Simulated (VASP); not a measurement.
# Cu2S3 (R-3m) in VASP: vibrations by perturbation theory with PBE

Aim: the vibrations by perturbation theory of Cu2S3 with PBE.

Program: VASP 6.6.1. These are calculated values, not measurements. Logs are shortened: lines on timing, memory, paths and dates and some standing lists are left out, and cuts for length are marked.

### Step 1. The cell of the first run

It takes space group R-3m (No. 166, trigonal). Conventional cell: a = 3.612 Å, b = 3.612 Å, c = 21.596 Å, α = 90.00°, β = 90.00°, γ = 120.00°. Within 3.1 Å of Cu (site symmetry 3m) lie 6 S at 2.38 to 2.53 Å. Within 2.7 Å of S (site symmetry 3m) lie 1 S at 2.06 Å and 3 Cu at 2.38 Å. S (site symmetry -3m) has 6 Cu at 2.53 Å and 6 S at 3.31 Å within 3.4 Å.

### Step 2. Vibrations by perturbation theory, PBE

Contents of INCAR:

```
SYSTEM = Cu2S3
PREC = Accurate
ENCUT = 520
EDIFF = 1E-8
ISMEAR = 0
SIGMA = 0.1
LREAL = .FALSE.
LASPH = .TRUE.
NELM = 60
ALGO = Normal
ISIF = 2
LWAVE = .FALSE.
LCHARG = .FALSE.
GGA = PE
NBANDS = 28
IBRION = 8
NSW = 1
KPAR = 4
```

Contents of KPOINTS:

```
Automatic mesh
0
G
  12 12 12
  0 0 0
```

Contents of POSCAR:

```
Cu2S3
1.0
    1.8057894222      1.0425730090      7.1985948515
   -1.8057894222      1.0425730090      7.1985948515
    0.0000000000     -2.0851460180      7.1985948515
Cu S
2 3
Direct
    0.7326192465      0.7326192465      0.7326192465
    0.2673807535      0.2673807535      0.2673807535
    0.4523968945      0.4523968945      0.4523968945
    0.5476031055      0.5476031055      0.5476031055
    0.0000000000      0.0000000000      0.0000000000
```

Potentials or basis: VASP PAW PBE potentials, release 64 (Cu, S).

On the command line:

```sh
$ cat potpaw_PBE.64/Cu/POTCAR potpaw_PBE.64/S/POTCAR > POTCAR
$ mpirun -np 4 vasp_std > vasp.out
```

OUTCAR:

```text
SYSTEM = Cu2S3
   PREC = Accurate
   ENCUT = 520
   EDIFF = 1E-8
   ISMEAR = 0
   LREAL = .FALSE.
   LASPH = .TRUE.
   NELM = 60
   ISIF = 2
   GGA = PE
   IBRION = 8
   NSW = 1

 ion  position               nearest neighbor table
   1  0.733  0.733  0.733-   3 2.38   3 2.38   3 2.38   5 2.53   5 2.53   5 2.53
   2  0.267  0.267  0.267-   4 2.38   4 2.38   4 2.38   5 2.53   5 2.53   5 2.53
   3  0.452  0.452  0.452-   4 2.06   1 2.38   1 2.38   1 2.38
   4  0.548  0.548  0.548-   3 2.06   2 2.38   2 2.38   2 2.38
   5  0.000  0.000  0.000-   1 2.53   2 2.53   1 2.53   1 2.53   2 2.53   2 2.53

  LATTYP: Found a trigonal (rhomboedric) cell.
 ALAT       =     7.4945047703
 COS(alpha) =     0.8838876742

  Lattice vectors:

 A1 = (   1.8057894222,   1.0425730090,   7.1985948515)
 A2 = (  -1.8057894222,   1.0425730090,   7.1985948515)
 A3 = (   0.0000000000,  -2.0851460180,   7.1985948515)

Analysis of symmetry for initial positions (statically):
=====================================================================
 Subroutine PRICEL returns:
 Original cell was already a primitive cell.

 Routine SETGRP: Setting up the symmetry group for a
 trigonal (rhombohedral) supercell.

 Subroutine GETGRP returns: Found 12 space group operations
 (whereof 12 operations were pure point group operations)
 out of a pool of 12 trial point group operations.

The static configuration has the point symmetry D_3d.

Analysis of symmetry for dynamics (positions and initial velocities):
=====================================================================
 Subroutine PRICEL returns:
 Original cell was already a primitive cell.

 Routine SETGRP: Setting up the symmetry group for a
 trigonal (rhombohedral) supercell.

 Subroutine GETGRP returns: Found 12 space group operations
 (whereof 12 operations were pure point group operations)
 out of a pool of 12 trial point group operations.

The dynamic configuration has the point symmetry D_3d.

 Subroutine INISYM returns: Found 12 space group operations
 (whereof 12 operations are pure point group operations),
 and found     1 'primitive' translations

----------------------------------------------------------------------------------------

                                     Primitive cell

  volume of cell :      81.3154

  direct lattice vectors                    reciprocal lattice vectors
     1.805789422  1.042573009  7.198594852     0.276887213  0.159860907  0.046305333
    -1.805789422  1.042573009  7.198594852    -0.276887213  0.159860907  0.046305333
     0.000000000 -2.085146018  7.198594852     0.000000000 -0.319721814  0.046305333

  length of vectors
     7.494504770  7.494504770  7.494504770     0.323057614  0.323057614  0.323057614

  position of ions in fractional coordinates (direct lattice)
     0.732619247  0.732619247  0.732619247
     0.267380753  0.267380753  0.267380753
     0.452396894  0.452396894  0.452396894
     0.547603106  0.547603106  0.547603106
[... 889 lines left out ...]
  -------------------------------------------------------------------------------------
  Total        0.0819790      0.0819790     -0.2262941     -0.0000000      0.0000000      0.0000000
  in kB        1.6152534      1.6152534     -4.4587309     -0.0000000      0.0000000      0.0000000
  external PRESSURE =      -0.4094080 kB  Pullay stress =       0.0000000 kB

 VOLUME and BASIS-vectors are now :
 -----------------------------------------------------------------------------
  energy-cutoff  :      520.00
  volume of cell :       81.32
      direct lattice vectors                 reciprocal lattice vectors
     1.805789422  1.042573009  7.198594852     0.276887213  0.159860907  0.046305333
    -1.805789422  1.042573009  7.198594852    -0.276887213  0.159860907  0.046305333
     0.000000000 -2.085146018  7.198594852     0.000000000 -0.319721814  0.046305333

 POSITION                                       TOTAL-FORCE (eV/Angst)
 -----------------------------------------------------------------------------------
      0.00000      0.00000     15.82149         0.000000     -0.000000     -0.019748
      0.00000      0.00000      5.77430         0.000000      0.000000      0.019748
      0.00000      0.00000      9.76987         0.000000      0.000000      0.154667
      0.00000      0.00000     11.82592         0.000000     -0.000000     -0.154667
      0.00000      0.00000      0.00000         0.000000      0.000000      0.000000
 -----------------------------------------------------------------------------------
    total drift:                                0.000000     -0.000000      0.000000

  FREE ENERGIE OF THE ION-ELECTRON SYSTEM (eV)
  ---------------------------------------------------
  free  energy   TOTEN  =       -20.1697676284 eV

  energy  without entropy=      -20.1532645058  energy(sigma->0) =      -20.16151607

[... ionic steps 2 to 15 ...]

--------------------------------------- Ionic step       16  -------------------------------------------

------------------------ aborting loop because EDIFF is reached ----------------------------------------

[... ionic steps 17 to 17 ...]

--------------------------------------- Ionic step       18  -------------------------------------------

 Free energy of the ion-electron system (eV)
  ---------------------------------------------------
  ---------------------------------------------------
  free energy    TOTEN  =        -0.12762787 eV

  energy without entropy =       -0.12762787

------------------------ aborting loop because EDIFF is reached ----------------------------------------

 INTERNAL STRAIN TENSOR  FOR ION    5  DIRECTION 3   (eV/Angst):
 -----------------------------------------------------------------------------
     0.01633  0.00000  0.00000
     0.00000  0.01633  0.00000
     0.00000  0.00000  0.01416

 INTERNAL STRAIN TENSOR FOR ION    5 for displacements in x,y,z  (eV/Angst):
          X           Y           Z          XY          YZ          ZX
  --------------------------------------------------------------------------------
  x     0.00000     0.00000     0.00000     0.00000     0.00000     0.00000
  y     0.00000     0.00000     0.00000     0.00000     0.00000     0.00000
  z     0.00000     0.00000     0.00000     0.00000     0.00000     0.00000

 SECOND DERIVATIVES (NOT SYMMETRIZED)
 ------------------------------------
               1X          1Y          1Z          2X          2Y          2Z          3X          3Y          3Z          4X          4Y          4Z          5X          5Y          5Z
  1X    -4.212451   -0.000000   -0.000000    0.286311   -0.000000   -0.000000    3.384906   -0.000000   -0.000000   -0.266189   -0.000000    0.000000    0.807422    0.000000    0.000000
  1Y     0.000000   -4.212451    0.000000    0.000000    0.286311    0.000000   -0.000000    3.384906   -0.000000    0.000000   -0.266189   -0.000000   -0.000000    0.807422    0.000000
  1Z     0.000000   -0.000000   -3.620232    0.000000    0.000000    0.748251    0.000000    0.000000    0.923087    0.000000   -0.000000    1.287415    0.000000   -0.000000    0.661479
  2X     0.286311   -0.000000   -0.000000   -4.212451   -0.000000   -0.000000   -0.266189   -0.000000    0.000000    3.384906   -0.000000   -0.000000    0.807422    0.000000    0.000000
  2Y     0.000000    0.286311    0.000000    0.000000   -4.212451    0.000000    0.000000   -0.266189   -0.000000   -0.000000    3.384906   -0.000000   -0.000000    0.807422    0.000000
  2Z     0.000000    0.000000    0.748251    0.000000   -0.000000   -3.620232    0.000000   -0.000000    1.287415    0.000000    0.000000    0.923087    0.000000   -0.000000    0.661479
  3X     3.382778    0.000000   -0.000000   -0.270840    0.000000    0.000000   -3.946184   -0.000000    0.000000    1.440392    0.000000    0.000000   -0.606146    0.000000    0.000000
  3Y     0.000000    3.382778    0.000000    0.000000   -0.270840    0.000000    0.000000   -3.946184   -0.000000    0.000000    1.440392    0.000000    0.000000   -0.606146    0.000000
  3Z     0.000000    0.000000    0.929024    0.000000   -0.000000    1.297923    0.000000    0.000000  -13.425415    0.000000    0.000000    9.210227    0.000000   -0.000000    1.988240
  4X    -0.270840    0.000000    0.000000    3.382778    0.000000   -0.000000    1.440392    0.000000    0.000000   -3.946184   -0.000000    0.000000   -0.606146    0.000000    0.000000
  4Y     0.000000   -0.270840    0.000000    0.000000    3.382778    0.000000    0.000000    1.440392    0.000000    0.000000   -3.946184   -0.000000    0.000000   -0.606146    0.000000
  4Z     0.000000   -0.000000    1.297923    0.000000    0.000000    0.929024    0.000000    0.000000    9.210227    0.000000    0.000000  -13.425415    0.000000   -0.000000    1.988240
  5X     0.804412    0.000000    0.000000    0.804412    0.000000    0.000000   -0.609183    0.000000    0.000000   -0.609183    0.000000    0.000000   -0.390457    0.000000   -0.000000
  5Y     0.000000    0.804412   -0.000000    0.000000    0.804412   -0.000000    0.000000   -0.609183    0.000000    0.000000   -0.609183    0.000000    0.000000   -0.390457   -0.000000
  5Z     0.000000   -0.000000    0.670430    0.000000   -0.000000    0.670430    0.000000    0.000000    1.980585    0.000000    0.000000    1.980585    0.000000    0.000000   -5.302030

 Eigenvectors and eigenvalues of the dynamical matrix
 ----------------------------------------------------

   1 f  =   13.135802 THz    82.534675 2PiTHz  438.163175 cm-1    54.325285 meV
             X         Y         Z           dx          dy          dz
      0.000000  0.000000 15.821487    -0.000000   -0.000000   -0.009011
      0.000000  0.000000  5.774297    -0.000000   -0.000000    0.009011
      0.000000  0.000000  9.769866     0.000000    0.000000   -0.707049
      0.000000  0.000000 11.825919     0.000000    0.000000    0.707049
      0.000000  0.000000  0.000000     0.000000    0.000000    0.000000
[... 105 lines left out ...]
  15 f/i=    0.017392 THz     0.109277 2PiTHz    0.580133 cm-1     0.071927 meV
             X         Y         Z           dx          dy          dz
      0.000000  0.000000 15.821487    -0.529357   -0.043515    0.000000
      0.000000  0.000000  5.774297    -0.529357   -0.043515    0.000000
      0.000000  0.000000  9.769866    -0.371434   -0.030533    0.000000
      0.000000  0.000000 11.825919    -0.371434   -0.030533    0.000000
      0.000000  0.000000  0.000000    -0.396135   -0.032564    0.000000

--------------------------------------------------------------------------------------------------------

 ELASTIC MODULI CONTR FROM IONIC RELAXATION (kBar)
 Direction    XX          YY          ZZ          XY          YZ          ZX
 --------------------------------------------------------------------------------
 XX         -97.1578     47.0325    100.7687      0.0000    -21.8969      0.0000
 YY          47.0325    -97.1578    100.7687     -0.0000     21.8969     -0.0000
 ZZ         100.7687    100.7687   -479.2780     -0.0000      0.0000     -0.0000
 XY           0.0000     -0.0000     -0.0000    -72.0952      0.0000    -21.8519
 YZ         -21.8969     21.8969      0.0000      0.0000     -6.7356      0.0000
 ZX           0.0000     -0.0000     -0.0000    -21.8519      0.0000     -6.6233
 --------------------------------------------------------------------------------
```

Run time: 1.8 h. Hardware: 4 MPI ranks of Intel Xeon 6975P-C (Granite Rapids), shared host; peak memory 3.6 GiB.

What came out:

- Highest phonon frequency at Γ, LO-TO splitting left out: 438 cm⁻¹

Phonon frequencies in cm⁻¹ (negative: imaginary):
| q point | frequencies |
| --- | --- |
| (0.000, 0.000, 0.000) | -1 -1 0 27 27 82 82 137 167 202 202 241 241 255 438 |
